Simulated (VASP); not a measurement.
# LiPb in VASP: further runs

The runs below take LiPb through single point, relaxation of cell and atoms, with LDA.

Program: VASP 6.6.1. These are calculated values, not measurements. Logs are shortened: lines on timing, memory, paths and dates and some standing lists are left out, and cuts for length are marked.

### 1 The cell of the first run

The typed cell holds 2 atoms: a = 3.161 Å, b = 3.161 Å, c = 3.161 Å, α = 89.99°, β = 89.99°, γ = 89.99°.

### 2 Single point, LDA

Input file INCAR:

```
ALGO = Normal
EDIFF = 1E-7
ENCUT = 520
GGA = CA
ISIF = 2
ISMEAR = -1
LASPH = T
LCHARG = F
LREAL = F
LWAVE = F
NBANDS = 16
NELM = 60
PREC = Accurate
SIGMA = 0.1
```

Input file KPOINTS:

```
k-points
0
Gamma
  9 9 9
```

Input file POSCAR:

```
LiPb
1.0
    2.2352882838      1.2905442939      1.8253697786
   -2.2352882838      1.2905442939      1.8253697786
    0.0000000000     -2.5810885833      1.8253697817
Li Pb
1 1
Direct
    0.5000000000      0.5000000000      0.5000000000
    0.0000000000      0.0000000000      0.0000000000
```

Potentials or basis: VASP PAW LDA potentials, release 64 (Li_sv, Pb_d).

The run is started by

```
$ cat potpaw_LDA.64/Li_sv/POTCAR potpaw_LDA.64/Pb_d/POTCAR > POTCAR
$ mpirun -np 1 vasp_std > vasp.out
```

OUTCAR:

```text
EDIFF = 1E-7
   ENCUT = 520
   GGA = CA
   ISIF = 2
   ISMEAR = -1
   LASPH = T
   LREAL = F
   NELM = 60
   PREC = Accurate

 ion  position               nearest neighbor table
   1  0.500  0.500  0.500-   2 2.74   2 2.74   2 2.74   2 2.74   2 2.74   2 2.74   2 2.74   2 2.74

   2  0.000  0.000  0.000-   1 2.74   1 2.74   1 2.74   1 2.74   1 2.74   1 2.74   1 2.74   1 2.74

  LATTYP: Found a trigonal (rhomboedric) cell.
 ALAT       =     3.1613277456
 COS(alpha) =     0.0000966272

  Lattice vectors:

 A1 = (   2.2352882838,   1.2905442939,   1.8253697786)
 A2 = (  -2.2352882838,   1.2905442939,   1.8253697786)
 A3 = (   0.0000000000,  -2.5810885833,   1.8253697817)

Analysis of symmetry for initial positions (statically):
=====================================================================
 Subroutine PRICEL returns:
 Original cell was already a primitive cell.

 Routine SETGRP: Setting up the symmetry group for a
 trigonal (rhombohedral) supercell.

 Subroutine GETGRP returns: Found 12 space group operations
 (whereof 12 operations were pure point group operations)
 out of a pool of 12 trial point group operations.

The static configuration has the point symmetry D_3d.

Analysis of symmetry for dynamics (positions and initial velocities):
=====================================================================
 Subroutine PRICEL returns:
 Original cell was already a primitive cell.

 Routine SETGRP: Setting up the symmetry group for a
 trigonal (rhombohedral) supercell.

 Subroutine GETGRP returns: Found 12 space group operations
 (whereof 12 operations were pure point group operations)
 out of a pool of 12 trial point group operations.

The dynamic configuration has the point symmetry D_3d.

 Subroutine INISYM returns: Found 12 space group operations
 (whereof 12 operations are pure point group operations),
 and found     1 'primitive' translations

----------------------------------------------------------------------------------------

                                     Primitive cell

  volume of cell :      31.5943

  direct lattice vectors                    reciprocal lattice vectors
     2.235288284  1.290544294  1.825369779     0.223684794  0.129144476  0.182611401
    -2.235288284  1.290544294  1.825369779    -0.223684794  0.129144476  0.182611401
     0.000000000 -2.581088583  1.825369782     0.000000000 -0.258288952  0.182611402

  length of vectors
     3.161327746  3.161327746  3.161327746     0.316322789  0.316322789  0.316322789

  position of ions in fractional coordinates (direct lattice)
     0.500000000  0.500000000  0.500000000
     0.000000000  0.000000000  0.000000000

  ion indices of the primitive-cell ions
   primitive index   ion index
                 1           1
                 2           2

----------------------------------------------------------------------------------------

 KPOINTS: k-points

Automatic generation of k-mesh.
 Grid dimensions read from file:
 generate k-points for:    9    9    9

 Generating k-lattice:

  Cartesian coordinates                     Fractional coordinates (reciprocal lattice)
     0.024853866  0.014349386  0.020290156     0.111111111 -0.000000000 -0.000000000
    -0.024853866  0.014349386  0.020290156    -0.000000000  0.111111111 -0.000000000
     0.000000000 -0.028698772  0.020290156     0.000000000  0.000000000  0.111111111

  Length of vectors
     0.035146977  0.035146977  0.035146977

  Shift w.r.t. Gamma in fractional coordinates (k-lattice)
     0.000000000  0.000000000  0.000000000

 Subroutine IBZKPT returns following result:
 ===========================================

 Found     85 irreducible k-points:

 Following reciprocal coordinates:
            Coordinates               Weight
  0.000000  0.000000  0.000000      1.000000
  0.111111 -0.000000  0.000000      6.000000
  0.222222 -0.000000  0.000000      6.000000
  0.333333 -0.000000  0.000000      6.000000
  0.444444 -0.000000  0.000000      6.000000
  0.111111  0.111111  0.000000      6.000000
[... 16 lines left out ...]
 -0.333333  0.333333  0.000000      6.000000
  0.444444  0.444444  0.000000      6.000000
 [... further k-points ...]
   k-points           NKPTS =     85   k-points in BZ     NKDIM =     85   number of bands    NBANDS=     16
   number of dos      NEDOS =    301   number of ions     NIONS =      2
   total plane-waves  NPLWV =  13824
   dimension x,y,z NGX =    24 NGY =   24 NGZ =   24
   dimension x,y,z NGXF=    48 NGYF=   48 NGZF=   48
   ions per type =               1   1
   NGX,Y,Z   is equivalent  to a cutoff of  12.62, 12.62, 12.62 a.u.
   NGXF,Y,Z  is equivalent  to a cutoff of  25.24, 25.24, 25.24 a.u.
 SYSTEM =  unknown system
   PREC   = accura    normal or accurate (medium, high low for compatibility)
   ISTART =      0    job   : 0-new  1-cont  2-samecut
   ICHARG =      2    charge: 1-file 2-atom 10-const
   ISPIN  =      1    spin polarized calculation?
   LNONCOLLINEAR =      F non collinear calculations
   LSORBIT =      F    spin-orbit coupling
   LASPH  =      T    aspherical Exc in radial PAW
   ENCUT  =  520.0 eV  38.22 Ry    6.18 a.u.   5.88  5.88  5.88*2*pi/ulx,y,z
   NELM   =     60;   NELMIN=  2; NELMDL= -5     # of ELM steps
   EDIFF  = 0.1E-06   stopping-criterion for ELM
   LREAL  =      F    real-space projection
   EDIFFG = 0.1E-05   stopping-criterion for IOM
   NSW    =      0    number of steps for IOM
   IBRION =     -1    ionic relax: 0-MD 1-quasi-New 2-CG
   NFREE  =      0    steps in history (QN), initial steepest desc. (CG)
   ISIF   =      2    stress and relaxation
   ISYM   =      2    0-nonsym 1-usesym 2-fastsym
   POTIM  = 0.5000    time-step for ionic-motion
   TEBEG  =    0.0;   TEEND  =   0.0 temperature during run
   PSTRESS=    0.0 pullay stress
   NELECT =      17.0000    total number of electrons
   NUPDOWN=      -1.0000    fix difference up-down
   EMIN   =  10.00;   EMAX   =-10.00  energy-range for DOS
   EFERMI =   0.00;   METHOD = LEGACY
   ISMEAR =    -1;   SIGMA  =   0.10  broadening in eV -4-tet -1-fermi 0-gaus
   EFERMI_NEDOS =   21; number of points for ismear=-14 and -15
   IALGO  =     38    algorithm
   IMIX   =      4    mixing-type and parameters
     AMIX     =   0.40;   BMIX     =  1.00
     AMIX_MAG =   1.60;   BMIX_MAG =  1.00
  volume/ion in A,a.u.               =      15.80       106.60
  Fermi-wavevector in a.u.,A,eV,Ry     =   1.331542  2.516250 24.123194  1.773005
  Thomas-Fermi vector in A             =   2.460545
   LORBIT       =      0    0 simple, 1 ext, 2 COOP (PROOUT), +10 PAW based schemes
   GGA     = CA    functional components
   LHFCALC =     F    Hartree Fock is set to
   AEXX    =    0.0000 exact exchange contribution
   IVDW    =     0    specifies the selected vdW correction
   LEPSILON=     F    determine dielectric tensor
   LRPA    =     F    only Hartree local field effects (RPA)
 non-spin polarized calculation
  energy-cutoff  :      520.00
  volume of cell :       31.59
 maximum number of plane-waves:       870
   NGX = 11   NGY = 11   NGZ = 11

 number of electron      16.9999988 magnetization

 Free energy of the ion-electron system (eV)
  ---------------------------------------------------
  ext. energy  EPLUGINS =         0.00000000
  ---------------------------------------------------
  free energy    TOTEN  =        -6.48386646 eV

  energy without entropy =       -6.46609993  energy(sigma->0) =       -6.47498319

 E-fermi :   9.2740     XC(G=0): -11.2398

 val. band max:        9.1468077910   @ k =   0.2222   0.2222   0.1111
 cond. band min:       9.3209064666   @ k =  -0.3333   0.2222  -0.0000
 fundamental gap:      0.1740986756
 Fermi energy:         9.2739894220

 k-point     1 :       0.0000    0.0000    0.0000
  band No.  band energies     occupation
      1     -36.7661      2.00000
      2      -8.5102      2.00000
      3      -8.5102      2.00000
      4      -7.8235      2.00000
      5      -7.8235      2.00000
      6      -7.8234      2.00000
[... 8 lines left out ...]
     15      25.5439      0.00000
     16      25.5449      0.00000

 k-point     2 :       0.1111   -0.0000    0.0000
  band No.  band energies     occupation
      1     -36.7653      2.00000
      2      -8.5046      2.00000
      3      -8.4488      2.00000
      4      -7.8497      2.00000
      5      -7.8497      2.00000
      6      -7.8211      2.00000
[... 8 lines left out ...]
     15      24.2778      0.00000
     16      24.7648      0.00000

 k-point     3 :       0.2222   -0.0000    0.0000
  band No.  band energies     occupation
      1     -36.7633      2.00000
      2      -8.4904      2.00000
      3      -8.2976      2.00000
      4      -7.9155      2.00000
      5      -7.9154      2.00000
      6      -7.8152      2.00000
[... 8 lines left out ...]
     15      21.9718      0.00000
     16      23.0963      0.00000

 k-point     4 :       0.3333   -0.0000    0.0000
  band No.  band energies     occupation
      1     -36.7610      2.00000
      2      -8.4741      2.00000
      3      -8.1340      2.00000
      4      -7.9890      2.00000
      5      -7.9889      2.00000
      6      -7.8086      2.00000
[... 8 lines left out ...]
     15      21.1236      0.00000
     16      21.7016      0.00000
[... 324 lines left out ...]
 k-point    22 :      -0.4444    0.3333    0.0000
  band No.  band energies     occupation
      1     -36.7553      2.00000
      2      -8.2705      2.00000
      3      -8.2545      2.00000
      4      -8.0106      2.00000
      5      -7.9587      2.00000
      6      -7.6997      2.00000
[... 8 lines left out ...]
     15      24.2224      0.00000
     16      24.9955      0.00000

 k-point    23 :      -0.3333    0.3333    0.0000
  band No.  band energies     occupation
      1     -36.7566      2.00000
      2      -8.2948      2.00000
      3      -8.1959      2.00000
      4      -7.9691      2.00000
      5      -7.9621      2.00000
      6      -7.8174      2.00000
[... 8 lines left out ...]
     15      23.8916      0.00000
     16      24.3239      0.00000

 k-point    24 :       0.4444    0.4444    0.0000
  band No.  band energies     occupation
      1     -36.7541      2.00000
      2      -8.3174      2.00000
      3      -8.2400      2.00000
      4      -8.0036      2.00000
      5      -8.0025      2.00000
      6      -7.5758      2.00000
[... 8 lines left out ...]
     15      23.6402      0.00000
     16      24.2086      0.00000

 [... further k-points ...]

------------------------ aborting loop because EDIFF is reached ----------------------------------------

  FORCE on cell =-STRESS in cart. coord.  units (eV):
  Direction    XX          YY          ZZ          XY          YZ          ZX
  --------------------------------------------------------------------------------------
  -------------------------------------------------------------------------------------
  Total        3.9683085      3.9683085      3.9665862      0.0000000      0.0000000      0.0000000
  in kB      201.2368227    201.2368227    201.1494812      0.0000000      0.0000000      0.0000000
  external PRESSURE =     201.2077089 kB  Pullay stress =       0.0000000 kB

 VOLUME and BASIS-vectors are now :
 -----------------------------------------------------------------------------
  energy-cutoff  :      520.00
  volume of cell :       31.59
      direct lattice vectors                 reciprocal lattice vectors
     2.235288284  1.290544294  1.825369779     0.223684794  0.129144476  0.182611401
    -2.235288284  1.290544294  1.825369779    -0.223684794  0.129144476  0.182611401
     0.000000000 -2.581088583  1.825369782     0.000000000 -0.258288952  0.182611402

 POSITION                                       TOTAL-FORCE (eV/Angst)
 -----------------------------------------------------------------------------------
      0.00000      0.00000      2.73805        -0.000000      0.000000     -0.000000
      0.00000      0.00000      0.00000         0.000000     -0.000000      0.000000
 -----------------------------------------------------------------------------------
    total drift:                               -0.000000      0.000000      0.000000

  FREE ENERGIE OF THE ION-ELECTRON SYSTEM (eV)
  ---------------------------------------------------
  free  energy   TOTEN  =        -6.4838664557 eV

  energy  without entropy=       -6.4660999337  energy(sigma->0) =       -6.47498319
```

Run time: 15 s. Hardware: 1 thread of Intel Xeon Platinum 8259CL at 2.50GHz (Skylake/Cascade Lake), shared host; peak memory 0.15 GiB.

What came out:

| Property | Result |
| --- | --- |
| Free energy | -6.4839 eV |
| Band gap on the k mesh | zero (an odd number of electrons rules out a gap without spin polarisation) |

Caveat: the cutoff is under 1.25 times the usual one of these potentials, so pressure, stress and relaxed cells hold a basis-set (Pulay) error; spin-orbit coupling is left out, which moves the levels of the heavy elements.

### 3 Single point, LDA

This run uses another cell than the first one, of 17.45 Å³/atom.

Input file INCAR:

```
PREC = Accurate
ENCUT = 520
EDIFF = 1E-6
ISMEAR = -1
SIGMA = 0.1
LREAL = F
LASPH = T
NELM = 100
ALGO = Normal
ISIF = 2
LWAVE = F
LCHARG = F
GGA = CA
NBANDS = 16
```

Input file KPOINTS:

```
regular mesh
0
Gamma
  9 9 9
```

Input file POSCAR:

```
LiPb
1.0
    2.3108804919      1.3341874756      1.8870511106
   -2.3108804919      1.3341874756      1.8870511106
    0.0000000000     -2.6683749466      1.8870511139
Li Pb
1 1
Direct
    0.5000000000      0.5000000000      0.5000000000
    0.0000000000      0.0000000000      0.0000000000
```

Potentials or basis: VASP PAW LDA potentials, release 64 (Li_sv, Pb_d).

The run is started by

```
$ cat potpaw_LDA.64/Li_sv/POTCAR potpaw_LDA.64/Pb_d/POTCAR > POTCAR
$ mpirun -np 1 vasp_std > vasp.out
```

OUTCAR:

```text
PREC = Accurate
   ENCUT = 520
   EDIFF = 1E-6
   ISMEAR = -1
   LREAL = F
   LASPH = T
   NELM = 100
   ISIF = 2
   GGA = CA

 ion  position               nearest neighbor table
   1  0.500  0.500  0.500-   2 2.83   2 2.83   2 2.83   2 2.83   2 2.83   2 2.83   2 2.83   2 2.83

   2  0.000  0.000  0.000-   1 2.83   1 2.83   1 2.83   1 2.83   1 2.83   1 2.83   1 2.83   1 2.83

  LATTYP: Found a trigonal (rhomboedric) cell.
 ALAT       =     3.2682084943
 COS(alpha) =     0.0000795292

  Lattice vectors:

 A1 = (   2.3108804919,   1.3341874756,   1.8870511106)
 A2 = (  -2.3108804919,   1.3341874756,   1.8870511106)
 A3 = (   0.0000000000,  -2.6683749466,   1.8870511139)

Analysis of symmetry for initial positions (statically):
=====================================================================
 Subroutine PRICEL returns:
 Original cell was already a primitive cell.

 Routine SETGRP: Setting up the symmetry group for a
 trigonal (rhombohedral) supercell.

[... 161 lines left out ...]
  free energy    TOTEN  =        -6.79077278 eV

  energy without entropy =       -6.77171671  energy(sigma->0) =       -6.78124474

 E-fermi :   7.9636     XC(G=0): -10.7610

 val. band max:        7.8412888784   @ k =   0.4444   0.3333   0.3333
 cond. band min:       8.0001939704   @ k =  -0.3333   0.2222  -0.0000
 fundamental gap:      0.1589050920
 Fermi energy:         7.9635707259

 k-point     1 :       0.0000    0.0000    0.0000
  band No.  band energies     occupation
      1     -37.8944      2.00000
      2      -9.4503      2.00000
      3      -9.4503      2.00000
      4      -8.9352      2.00000
      5      -8.9352      2.00000
      6      -8.9352      2.00000
[... 433 lines left out ...]
      3      -9.2367      2.00000
      4      -9.0702      2.00000
      5      -9.0695      2.00000
      6      -8.7379      2.00000
[... 8 lines left out ...]
     15      21.6029      0.00000
     16      22.0015      0.00000

 [... further k-points ...]

------------------------ aborting loop because EDIFF is reached ----------------------------------------

  FORCE on cell =-STRESS in cart. coord.  units (eV):
  Direction    XX          YY          ZZ          XY          YZ          ZX
  --------------------------------------------------------------------------------------
  -------------------------------------------------------------------------------------
  Total        2.2263162      2.2263162      2.2250232      0.0000000     -0.0000000      0.0000000
  in kB      102.1805345    102.1805345    102.1211919      0.0000000     -0.0000000      0.0000000
  external PRESSURE =     102.1607536 kB  Pullay stress =       0.0000000 kB

 VOLUME and BASIS-vectors are now :
 -----------------------------------------------------------------------------
  energy-cutoff  :      520.00
  volume of cell :       34.91
      direct lattice vectors                 reciprocal lattice vectors
     2.310880492  1.334187476  1.887051111     0.216367745  0.124919976  0.176642451
    -2.310880492  1.334187476  1.887051111    -0.216367745  0.124919976  0.176642451
     0.000000000 -2.668374947  1.887051114     0.000000000 -0.249839951  0.176642451

 POSITION                                       TOTAL-FORCE (eV/Angst)
 -----------------------------------------------------------------------------------
      0.00000      0.00000      2.83058         0.000000     -0.000000     -0.000000
      0.00000      0.00000      0.00000        -0.000000      0.000000      0.000000
 -----------------------------------------------------------------------------------
    total drift:                               -0.000000      0.000000      0.000000

  FREE ENERGIE OF THE ION-ELECTRON SYSTEM (eV)
  ---------------------------------------------------
  free  energy   TOTEN  =        -6.7907727767 eV

  energy  without entropy=       -6.7717167128  energy(sigma->0) =       -6.78124474
```

OSZICAR:

```text
N       E                     dE             d eps       ncg     rms          rms(c)
DAV:   1     0.129638443573E+03    0.12964E+03   -0.78677E+03  2744   0.123E+03
DAV:   2     0.166326467340E+01   -0.12798E+03   -0.12298E+03  3064   0.317E+02
DAV:   3    -0.669578458853E+01   -0.83590E+01   -0.82459E+01  4960   0.724E+01
DAV:   4    -0.689160436146E+01   -0.19582E+00   -0.19495E+00  3336   0.863E+00
DAV:   5    -0.689824344598E+01   -0.66391E-02   -0.66336E-02  4224   0.164E+00    0.159E+00
DAV:   6    -0.681426110332E+01    0.83982E-01   -0.93084E-02  3640   0.525E+00    0.692E-01
DAV:   7    -0.679294243804E+01    0.21319E-01   -0.32545E-02  4088   0.264E+00    0.157E-01
DAV:   8    -0.679076272722E+01    0.21797E-02   -0.23341E-03  3888   0.629E-01    0.179E-02
DAV:   9    -0.679077235270E+01   -0.96255E-05   -0.15366E-04  3528   0.120E-01    0.150E-02
DAV:  10    -0.679077277668E+01   -0.42398E-06   -0.57339E-06  3896   0.226E-02
   1 F= -.67907728E+01 E0= -.67812447E+01  d E =-.190561E-01
```

stdout:

```text
POSCAR found type information on POSCAR LiPb
 POSCAR found :  2 types and       2 ions
 scaLAPACK will be used
 LDA part: xc-table for (Slater(with rela. corr.)+CA(PZ))
 , standard interpolation
 POSCAR, INCAR and KPOINTS ok, starting setup
 FFT: planning ... GRIDC
 FFT: planning ... GRID_SOFT
 FFT: planning ... GRID
 WAVECAR not read
 entering main loop
```

It took 14 s on 1 thread of Intel Xeon Platinum 8259CL at 2.50GHz (Skylake/Cascade Lake), shared host; peak memory 0.16 GiB.

Results:

- Free energy: -6.7908 eV
- Band gap on the k mesh: zero (an odd number of electrons rules out a gap without spin polarisation)

Levels at points of the mesh, in eV from the Fermi level:
| k point | band 5 | band 6 | band 7 | band 8 | band 9 | band 10 | band 11 | band 12 | band 13 | band 14 |
| --- | --- | --- | --- | --- | --- | --- | --- | --- | --- | --- |
| (0.00, 0.00, 0.00) | -16.90 | -16.90 | -12.06 | 2.31 | 2.31 | 2.31 | 7.13 | 7.13 | 7.79 | 15.08 |

Caveat: the cutoff is under 1.25 times the usual one of these potentials, so pressure, stress and relaxed cells hold a basis-set (Pulay) error; spin-orbit coupling is left out, which moves the levels of the heavy elements.

[end of part 1 of 2]

The gap in the log of VASP goes by the Fermi energy; the results here count the filled bands.